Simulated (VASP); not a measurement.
Input of a VASP 6.6.1 run:

Contents of INCAR:

```
SYSTEM = Li3Hf3Pb
PREC = Accurate
ENCUT = 600
EDIFF = 1E-6
ISMEAR = 0
SIGMA = 0.1
LREAL = .False.
LASPH = .True.
NELM = 100
ALGO = Fast
ISIF = 3
LWAVE = .False.
LCHARG = .False.
GGA = PE
IBRION = 2
NSW = 100
EDIFFG = -0.01
```

KPOINTS

```
Automatic mesh
0
Gamma
  6 6 6
  0 0 0
```

POSCAR

```
Li3Hf3Pb
1.0
    2.7123841207      1.5659957022      5.4080451267
   -2.7123841207      1.5659957022      5.4080451267
    0.0000000000     -3.1319914045      5.4080451267
Li Hf Pb
3 3 1
Direct
    0.4754170839      0.5245829161      0.0000000000
    0.0000000000      0.4754170839      0.5245829161
    0.5245829161      0.0000000000      0.4754170839
    0.5000000000      0.1389528516      0.8610471484
    0.1389528516      0.8610471484      0.5000000000
    0.8610471484      0.5000000000      0.1389528516
    0.0000000000      0.0000000000      0.0000000000
```

Potentials or basis: VASP PAW PBE potentials, release 64 (Li_sv, Hf_pv, Pb_d).

The run is started by

```console
$ cat potpaw_PBE.64/Li_sv/POTCAR potpaw_PBE.64/Hf_pv/POTCAR potpaw_PBE.64/Pb_d/POTCAR > POTCAR
$ mpirun -np 1 vasp_std > vasp.out
```

Problem. Predict the space group after relaxing (to 0.1 Å).

Solution. R32 (No. 155).

Problem. What does it give for the relaxed cell?

Solution. a = 6.247 Å, b = 6.247 Å, c = 6.247 Å, α = 51.35°, β = 51.35°, γ = 51.35°.

Stress tensor (GPa, compression positive):
```
-0.07  0.00  0.00
 0.00 -0.07  0.00
 0.00  0.00  0.05
```

Caveat: the cutoff is under 1.25 times the usual one of these potentials, so pressure, stress and relaxed cells hold a basis-set (Pulay) error.

Time and hardware: the PBE cell relaxation behind this (7 atoms in its input) took 36 min of wall time on one MPI rank of AMD EPYC 9R45 (Zen 5). The host was shared with other jobs.
